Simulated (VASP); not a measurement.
# Sc5Al11N16 (P1) in VASP: relaxation of cell and atoms with PBEsol

Aim: the relaxation of cell and atoms of Sc5Al11N16 with PBEsol.

Program: VASP 6.6.1. These are calculated values, not measurements. Logs are shortened: lines on timing, memory, paths and dates and some standing lists are left out, and cuts for length are marked.

## (1) The cell of the first run

The typed cell holds 32 atoms: a = 6.440 Å, b = 6.440 Å, c = 10.000 Å, α = 90.00°, β = 90.00°, γ = 120.00°.

## (2) Relaxation of cell and atoms, PBEsol

INCAR

```
  PREC = Accurate
  ENCUT = 600
  EDIFF = 1E-6
  ISMEAR = 0
  SIGMA = 0.01
  LREAL = Auto
  LASPH = True
  NELM = 80
  ALGO = Normal
  ISIF = 3
  LWAVE = False
  LCHARG = False
  GGA = PS
  IBRION = 2
  NSW = 80
  EDIFFG = -0.01
  KPAR = 4
```

KPOINTS

```
regular mesh
0
Gamma
  4 4 3
```

POSCAR

```
Sc5Al11N16
1.0
    6.4400000000      0.0000000000      0.0000000000
   -3.2200000000      5.5772036004      0.0000000000
    0.0000000000      0.0000000000     10.0000000000
Al Sc N
11 5 16
Direct
    0.3333333333      0.1666666667      0.7500000000
    0.1666666667      0.8333333333      0.0000000000
    0.3333333333      0.6666666667      0.2500000000
    0.3333333333      0.6666666667      0.7500000000
    0.6666666667      0.3333333333      0.0000000000
    0.8333333333      0.1666666667      0.2500000000
    0.6666666667      0.3333333333      0.5000000000
    0.8333333333      0.1666666667      0.7500000000
    0.6666666667      0.8333333333      0.0000000000
    0.6666666667      0.8333333333      0.5000000000
    0.8333333333      0.6666666667      0.7500000000
    0.1666666667      0.3333333333      0.0000000000
    0.3333333333      0.1666666667      0.2500000000
    0.1666666667      0.3333333333      0.5000000000
    0.1666666667      0.8333333333      0.5000000000
    0.8333333333      0.6666666667      0.2500000000
    0.1666666667      0.3333333333      0.1910000000
    0.3333333333      0.1666666667      0.4410000000
    0.1666666667      0.3333333333      0.6910000000
    0.3333333333      0.1666666667      0.9410000000
    0.1666666667      0.8333333333      0.1910000000
    0.3333333333      0.6666666667      0.4410000000
    0.1666666667      0.8333333333      0.6910000000
    0.3333333333      0.6666666667      0.9410000000
    0.6666666667      0.3333333333      0.1910000000
    0.8333333333      0.1666666667      0.4410000000
    0.6666666667      0.3333333333      0.6910000000
    0.8333333333      0.1666666667      0.9410000000
    0.6666666667      0.8333333333      0.1910000000
    0.8333333333      0.6666666667      0.4410000000
    0.6666666667      0.8333333333      0.6910000000
    0.8333333333      0.6666666667      0.9410000000
```

Potentials or basis: VASP PAW PBE potentials, release 64 (Al, Sc_sv, N).

Started as:

```bash
cat potpaw_PBE.64/Al/POTCAR potpaw_PBE.64/Sc_sv/POTCAR potpaw_PBE.64/N/POTCAR > POTCAR
mpirun -np 4 vasp_std > vasp.out
```

OUTCAR:

```text
PREC = Accurate
   ENCUT = 600
   EDIFF = 1E-6
   ISMEAR = 0
   LREAL = Auto
   LASPH = True
   NELM = 80
   ISIF = 3
   GGA = PS
   IBRION = 2
   NSW = 80
   EDIFFG = -0.01

 ion  position               nearest neighbor table
   1  0.333  0.167  0.750-  20 1.91  19 1.95  27 1.95  23 1.95  12 3.12  14 3.12   5 3.12   7 3.12
                             2 3.12  15 3.12   8 3.22   8 3.22   4 3.22   4 3.22  11 3.22  11 3.22
   2  0.167  0.833  0.000-  21 1.91  24 1.95  32 1.95  20 1.95   3 3.12   4 3.12  11 3.12  16 3.12
                            13 3.12   1 3.12   9 3.22   9 3.22  12 3.22  12 3.22   5 3.22   5 3.22
   3  0.333  0.667  0.250-  22 1.91  21 1.95  29 1.95  17 1.95   2 3.12  15 3.12  10 3.12   9 3.12
                            14 3.12  12 3.12  16 3.22  16 3.22   6 3.22  13 3.22  13 3.22   6 3.22
   4  0.333  0.667  0.750-  24 1.91  23 1.95  31 1.95  19 1.95   2 3.12  15 3.12  10 3.12   9 3.12
                            14 3.12  12 3.12  11 3.22  11 3.22   8 3.22   1 3.22   1 3.22   8 3.22
   5  0.667  0.333  0.000-  25 1.91  28 1.95  20 1.95  32 1.95   6 3.12   8 3.12   1 3.12  13 3.12
                            11 3.12  16 3.12  12 3.22  12 3.22   9 3.22   9 3.22   2 3.22   2 3.22
   6  0.833  0.167  0.250-  26 1.91  25 1.95  17 1.95  29 1.95   5 3.12   7 3.12  12 3.12  14 3.12
                             9 3.12  10 3.12  13 3.22  13 3.22  16 3.22  16 3.22   3 3.22   3 3.22
   7  0.667  0.333  0.500-  27 1.91  26 1.95  18 1.95  30 1.95   6 3.12   8 3.12   1 3.12  13 3.12
                            11 3.12  16 3.12  14 3.22  14 3.22  10 3.22  10 3.22  15 3.22  15 3.22
   8  0.833  0.167  0.750-  28 1.91  27 1.95  19 1.95  31 1.95   5 3.12   7 3.12  12 3.12  14 3.12
                             9 3.12  10 3.12   1 3.22   1 3.22  11 3.22  11 3.22   4 3.22   4 3.22
   9  0.667  0.833  0.000-  29 1.91  32 1.95  24 1.95  28 1.95  11 3.12  16 3.12   3 3.12   4 3.12
[... 17 lines left out ...]
  19  0.167  0.333  0.691-  14 1.91   1 1.95   8 1.95   4 1.95
  20  0.333  0.167  0.941-   1 1.91  12 1.95   5 1.95   2 1.95
  21  0.167  0.833  0.191-   2 1.91   3 1.95  16 1.95  13 1.95
  22  0.333  0.667  0.441-   3 1.91  15 1.95  10 1.95  14 1.95
[... 8 lines left out ...]
  31  0.667  0.833  0.691-  10 1.91  11 1.95   4 1.95   8 1.95
  32  0.833  0.667  0.941-  11 1.91   9 1.95   2 1.95   5 1.95

  LATTYP: Found a hexagonal cell.
 ALAT       =     6.4400000000
 C/A-ratio  =     1.5527950311

  Lattice vectors:

 A1 = (   6.4400000000,   0.0000000000,   0.0000000000)
 A2 = (  -3.2200000000,   5.5772036004,   0.0000000000)
 A3 = (   0.0000000000,   0.0000000000,  10.0000000000)

Analysis of symmetry for initial positions (statically):
=====================================================================
 Subroutine PRICEL returns:
 Original cell was already a primitive cell.

 Routine SETGRP: Setting up the symmetry group for a
 hexagonal supercell.

 Subroutine GETGRP returns: Found  1 space group operations
 (whereof  1 operations were pure point group operations)
 out of a pool of 24 trial point group operations.

The static configuration has the point symmetry C_1 .

Analysis of symmetry for dynamics (positions and initial velocities):
=====================================================================
 Subroutine PRICEL returns:
 Original cell was already a primitive cell.

 Routine SETGRP: Setting up the symmetry group for a
 hexagonal supercell.

 Subroutine GETGRP returns: Found  1 space group operations
 (whereof  1 operations were pure point group operations)
 out of a pool of 24 trial point group operations.

The dynamic configuration has the point symmetry C_1 .

 Subroutine INISYM returns: Found  1 space group operations
 (whereof  1 operations are pure point group operations),
 and found     1 'primitive' translations

----------------------------------------------------------------------------------------

                                     Primitive cell

  volume of cell :     359.1719

  direct lattice vectors                    reciprocal lattice vectors
     6.440000000  0.000000000  0.000000000     0.155279503  0.089650663  0.000000000
    -3.220000000  5.577203600  0.000000000     0.000000000  0.179301326  0.000000000
     0.000000000  0.000000000 10.000000000     0.000000000  0.000000000  0.100000000

  length of vectors
     6.440000000  6.440000000 10.000000000     0.179301326  0.179301326  0.100000000

  position of ions in fractional coordinates (direct lattice)
     0.333333333  0.166666667  0.750000000
     0.166666667  0.833333333  0.000000000
     0.333333333  0.666666667  0.250000000
     0.333333333  0.666666667  0.750000000
     0.666666667  0.333333333  0.000000000
     0.833333333  0.166666667  0.250000000
[... 24 lines left out ...]
     0.666666667  0.833333333  0.691000000
     0.833333333  0.666666667  0.941000000

  ion indices of the primitive-cell ions
   primitive index   ion index
                 1           1
                 2           2
                 3           3
                 4           4
                 5           5
[... 45 lines left out ...]

  Shift w.r.t. Gamma in fractional coordinates (k-lattice)
     0.000000000  0.000000000  0.000000000

 Subroutine IBZKPT returns following result:
 ===========================================

 Found     26 irreducible k-points:

 Following reciprocal coordinates:
            Coordinates               Weight
  0.000000  0.000000  0.000000      1.000000
  0.250000 -0.000000  0.000000      2.000000
  0.000000  0.250000  0.000000      2.000000
 -0.250000  0.250000  0.000000      2.000000
  0.500000 -0.000000  0.000000      1.000000
  0.000000  0.500000  0.000000      1.000000
[... 16 lines left out ...]
  0.500000  0.250000  0.333333      2.000000
 -0.250000 -0.250000  0.333333      2.000000
 [... further k-points ...]
   k-points           NKPTS =     26   k-points in BZ     NKDIM =     26   number of bands    NBANDS=    101
   number of dos      NEDOS =    301   number of ions     NIONS =     32
   total plane-waves  NPLWV = 233280
   dimension x,y,z NGX =    54 NGY =   54 NGZ =   80
   dimension x,y,z NGXF=   108 NGYF=  108 NGZF=  160
   ions per type =              11   5  16
   NGX,Y,Z   is equivalent  to a cutoff of  13.94, 13.94, 13.30 a.u.
   NGXF,Y,Z  is equivalent  to a cutoff of  27.88, 27.88, 26.60 a.u.
 SYSTEM =  unknown system
   PREC   = accura    normal or accurate (medium, high low for compatibility)
   ISTART =      0    job   : 0-new  1-cont  2-samecut
   ICHARG =      2    charge: 1-file 2-atom 10-const
   ISPIN  =      1    spin polarized calculation?
   LNONCOLLINEAR =      F non collinear calculations
   LSORBIT =      F    spin-orbit coupling
   LASPH  =      T    aspherical Exc in radial PAW
   ENCUT  =  600.0 eV  44.10 Ry    6.64 a.u.  12.86 12.86 19.97*2*pi/ulx,y,z
   NELM   =     80;   NELMIN=  2; NELMDL= -5     # of ELM steps
   EDIFF  = 0.1E-05   stopping-criterion for ELM
   LREAL  =      T    real-space projection
   EDIFFG = -.1E-01   stopping-criterion for IOM
   NSW    =     80    number of steps for IOM
   IBRION =      2    ionic relax: 0-MD 1-quasi-New 2-CG
   NFREE  =      1    steps in history (QN), initial steepest desc. (CG)
   ISIF   =      3    stress and relaxation
   ISYM   =      2    0-nonsym 1-usesym 2-fastsym
   POTIM  = 0.5000    time-step for ionic-motion
   TEBEG  =    0.0;   TEEND  =   0.0 temperature during run
   PSTRESS=    0.0 pullay stress
   NELECT =     168.0000    total number of electrons
   NUPDOWN=      -1.0000    fix difference up-down
   EMIN   =  10.00;   EMAX   =-10.00  energy-range for DOS
   EFERMI =   0.00;   METHOD = LEGACY
   ISMEAR =     0;   SIGMA  =   0.01  broadening in eV -4-tet -1-fermi 0-gaus
   EFERMI_NEDOS =   21; number of points for ismear=-14 and -15
   IALGO  =     38    algorithm
   IMIX   =      4    mixing-type and parameters
     AMIX     =   0.40;   BMIX     =  1.00
     AMIX_MAG =   1.60;   BMIX_MAG =  1.00
  volume/ion in A,a.u.               =      11.22        75.74
  Fermi-wavevector in a.u.,A,eV,Ry     =   1.270800  2.401463 21.972485  1.614932
  Thomas-Fermi vector in A             =   2.403768
   LORBIT       =      0    0 simple, 1 ext, 2 COOP (PROOUT), +10 PAW based schemes
   GGA     = PS    functional components
   LHFCALC =     F    Hartree Fock is set to
   AEXX    =    0.0000 exact exchange contribution
   IVDW    =     0    specifies the selected vdW correction
   LEPSILON=     F    determine dielectric tensor
   LRPA    =     F    only Hartree local field effects (RPA)
 conjugate gradient relaxation of ions
 non-spin polarized calculation
 Gauss-broadening in eV      SIGMA  =   0.01
  energy-cutoff  :      600.00
  volume of cell :      359.17
 maximum number of plane-waves:     12008
 NGX is ok and might be reduce to    54

--------------------------------------- Ionic step        1  -------------------------------------------

 number of electron     167.9999992 magnetization

 Free energy of the ion-electron system (eV)
  ---------------------------------------------------
  ext. energy  EPLUGINS =         0.00000000
  ---------------------------------------------------
  free energy    TOTEN  =      -260.17870894 eV

  energy without entropy =     -260.17870894  energy(sigma->0) =     -260.17870894

------------------------ aborting loop because EDIFF is reached ----------------------------------------

  FORCE on cell =-STRESS in cart. coord.  units (eV):
  Direction    XX          YY          ZZ          XY          YZ          ZX
  --------------------------------------------------------------------------------------
  -------------------------------------------------------------------------------------
  Total       15.3230933     14.6398069     28.9801639     -0.0061165     -0.1339758      0.3419589
  in kB       68.3525407     65.3045687    129.2733649     -0.0272843     -0.5976330      1.5253941
  external PRESSURE =      87.6434914 kB  Pullay stress =       0.0000000 kB
[... 179 lines left out ...]
  FREE ENERGIE OF THE ION-ELECTRON SYSTEM (eV)
  ---------------------------------------------------
  free  energy   TOTEN  =      -262.9314974566 eV

  energy  without entropy=     -262.9314974566  energy(sigma->0) =     -262.93149746

[... ionic steps 4 to 19 ...]

--------------------------------------- Ionic step       20  -------------------------------------------

 number of electron     167.9999980 magnetization

------------------------ aborting loop because EDIFF is reached ----------------------------------------
[... 127 lines left out ...]
--------------------------------------- Ionic step       22  -------------------------------------------

 number of electron     167.9999980 magnetization

 Free energy of the ion-electron system (eV)
  ---------------------------------------------------
  ext. energy  EPLUGINS =         0.00000000
  ---------------------------------------------------
  free energy    TOTEN  =      -263.47087841 eV

  energy without entropy =     -263.47087841  energy(sigma->0) =     -263.47087841

 E-fermi :   5.0036     XC(G=0): -11.0171

 val. band max:        4.8677770071   @ k =   0.0000   0.0000   0.0000
 cond. band min:       8.3124835400   @ k =   0.0000   0.0000   0.0000
 fundamental gap:      3.4447065330
 Fermi energy:         5.0036376102

 k-point     1 :       0.0000    0.0000    0.0000
  band No.  band energies     occupation
      1     -41.8410      2.00000
      2     -41.8048      2.00000
      3     -41.6722      2.00000
      4     -41.6167      2.00000
      5     -41.5731      2.00000
      6     -20.9203      2.00000
[... 2365 lines left out ...]
     95       9.9045      0.00000
     96       9.9943      0.00000

 [... further k-points ...]

 [bands above 96 left out]

------------------------ aborting loop because EDIFF is reached ----------------------------------------

  FORCE on cell =-STRESS in cart. coord.  units (eV):
  Direction    XX          YY          ZZ          XY          YZ          ZX
  --------------------------------------------------------------------------------------
  -------------------------------------------------------------------------------------
  Total        0.0204555      0.0312937      0.0638173     -0.0007658      0.0001146     -0.0122275
  in kB        0.0888513      0.1359282      0.2771986     -0.0033266      0.0004977     -0.0531117
  external PRESSURE =       0.1673261 kB  Pullay stress =       0.0000000 kB
[... 47 lines left out ...]
  FREE ENERGIE OF THE ION-ELECTRON SYSTEM (eV)
  ---------------------------------------------------
  free  energy   TOTEN  =      -263.4708784111 eV

  energy  without entropy=     -263.4708784111  energy(sigma->0) =     -263.47087841

 reached required accuracy - stopping structural energy minimisation
```

Wall time 82 min (4 MPI ranks of Intel Xeon 6975P-C (Granite Rapids), shared host); peak memory 1.1 GiB.

What came out:

```
Free energy                           : -263.4709 eV
Relaxed volume                        : 11.53 Å³/atom
Relaxed cell                          : a = 6.524 Å, b = 6.490 Å, c = 10.068 Å, α = 90.09°, β = 89.81°, γ = 120.09°
Space group after relaxing (to 0.1 Å) : P1 (No. 1)
Energy gained by relaxing             : 102.9 meV/atom
Ionic steps                           : 22
Pressure after relaxing               : 0.0 GPa
Largest force after relaxing          : 0.009 eV/Å
Band gap on the k mesh                : 3.44 eV
```

Forces on the atoms (eV/Å):
```
Al  -0.001  0.002  0.001
Al  -0.001  0.001 -0.002
Al   0.002  0.002  0.001
Al  -0.003 -0.002  0.002
Al   0.000  0.001 -0.005
Al   0.003 -0.002 -0.002
Al   0.001  0.000  0.000
Al   0.000  0.004  0.001
Al  -0.001  0.003 -0.006
Al   0.003  0.001  0.001
Al   0.000  0.000  0.000
Sc   0.001 -0.001 -0.001
Sc   0.006  0.001 -0.005
Sc   0.002 -0.002 -0.003
Sc   0.004 -0.001 -0.004
Sc   0.004  0.001 -0.006
N    0.002 -0.004  0.002
N    0.002  0.000  0.003
N   -0.002  0.001 -0.005
N   -0.003  0.001  0.003
N   -0.001 -0.001  0.004
N    0.000  0.000  0.007
N    0.001  0.000 -0.001
N   -0.002  0.001 -0.001
N   -0.005 -0.002  0.002
N    0.002 -0.001  0.002
N   -0.001 -0.003  0.004
N   -0.003 -0.002  0.003
N   -0.001  0.000 -0.003
N    0.001  0.003  0.006
N   -0.008  0.002  0.004
N   -0.002  0.000 -0.002
```

The path:
```tsv
step	energy change (eV)	largest force (eV/Å)	pressure (GPa)	volume (Å³)
1	0.0000	4.0072	8.76	359.17
2	-2.0092	1.5724	-9.30	391.99
3	-2.7528	1.1383	-4.22	379.68
4	-3.1728	0.5459	0.94	367.60
5	-3.1774	0.4302	0.41	368.71
6	-3.2464	0.2575	0.27	368.82
7	-3.2510	0.3486	0.24	368.86
8	-3.2787	0.1183	-0.32	369.79
9	-3.2794	0.1403	-0.41	369.96
10	-3.2873	0.0936	0.18	368.67
11	-3.2873	0.0943	0.18	368.66
12	-3.2896	0.0507	-0.02	369.02
13	-3.2897	0.0575	-0.06	369.08
14	-3.2910	0.0373	-0.03	369.03
15	-3.2912	0.0475	-0.02	369.00
16	-3.2918	0.0293	0.03	368.86
17	-3.2918	0.0282	0.03	368.87
18	-3.2920	0.0160	-0.03	368.96
19	-3.2920	0.0162	-0.02	368.96
20	-3.2921	0.0116	0.00	368.89
21	-3.2921	0.0133	0.01	368.87
22	-3.2922	0.0086	0.02	368.86
```

Final structure:
```yaml
crystal:
  lattice:
    - [6.52433, 0.00452, 0.01094]
    - [-3.25825, 5.61313, -0.00526]
    - [0.01719, 0.00040, 10.06801]
  atoms:
    - { symbol: Al, position: [0.33752, 0.16669, 0.75525] }
    - { symbol: Al, position: [0.17058, 0.83212, 0.99327] }
    - { symbol: Al, position: [0.33753, 0.67022, 0.24576] }
    - { symbol: Al, position: [0.33903, 0.67239, 0.75350] }
    - { symbol: Al, position: [0.66861, 0.32920, 0.99343] }
    - { symbol: Al, position: [0.82688, 0.16386, 0.24989] }
    - { symbol: Al, position: [0.66626, 0.33334, 0.50451] }
    - { symbol: Al, position: [0.82672, 0.16254, 0.74879] }
    - { symbol: Al, position: [0.66279, 0.83840, 0.99727] }
    - { symbol: Al, position: [0.66490, 0.83234, 0.50022] }
    - { symbol: Al, position: [0.83072, 0.66722, 0.75289] }
    - { symbol: Sc, position: [0.16019, 0.33429, 0.99068] }
    - { symbol: Sc, position: [0.34101, 0.16625, 0.23991] }
    - { symbol: Sc, position: [0.16676, 0.33466, 0.49686] }
    - { symbol: Sc, position: [0.16823, 0.83188, 0.50223] }
    - { symbol: Sc, position: [0.83105, 0.66493, 0.24005] }
    - { symbol: N, position: [0.15459, 0.33966, 0.20133] }
    - { symbol: N, position: [0.35305, 0.17555, 0.44569] }
    - { symbol: N, position: [0.16723, 0.33366, 0.71030] }
    - { symbol: N, position: [0.34375, 0.16029, 0.94542] }
    - { symbol: N, position: [0.17522, 0.82003, 0.18294] }
    - { symbol: N, position: [0.35453, 0.67843, 0.43480] }
    - { symbol: N, position: [0.16572, 0.83276, 0.70879] }
    - { symbol: N, position: [0.34595, 0.68670, 0.93930] }
    - { symbol: N, position: [0.68186, 0.32403, 0.17930] }
    - { symbol: N, position: [0.81109, 0.15683, 0.44160] }
    - { symbol: N, position: [0.66723, 0.33450, 0.69611] }
    - { symbol: N, position: [0.81096, 0.15462, 0.93449] }
    - { symbol: N, position: [0.65734, 0.84462, 0.18550] }
    - { symbol: N, position: [0.81576, 0.65746, 0.44861] }
    - { symbol: N, position: [0.66599, 0.83217, 0.69190] }
    - { symbol: N, position: [0.83094, 0.66838, 0.94544] }
```

Levels at points of the mesh, in eV from the valence-band top:
```csv
k point,band 81,band 82,band 83,band 84,band 85,band 86,band 87,band 88
"(0.00, 0.00, 0.00)",-0.37,-0.19,-0.12,0.00,3.44,3.76,3.80,3.95
"(0.50, 0.00, 0.00)",-0.29,-0.27,-0.22,-0.15,3.92,3.98,4.06,4.16
"(0.00, 0.50, 0.00)",-0.32,-0.30,-0.28,-0.09,3.81,3.92,4.08,4.15
"(0.50, 0.50, 0.00)",-0.30,-0.25,-0.23,-0.12,3.80,3.86,3.98,4.15
```

Caveat: the PAW data sets were made with another functional, which shifts forces and pressure a little.
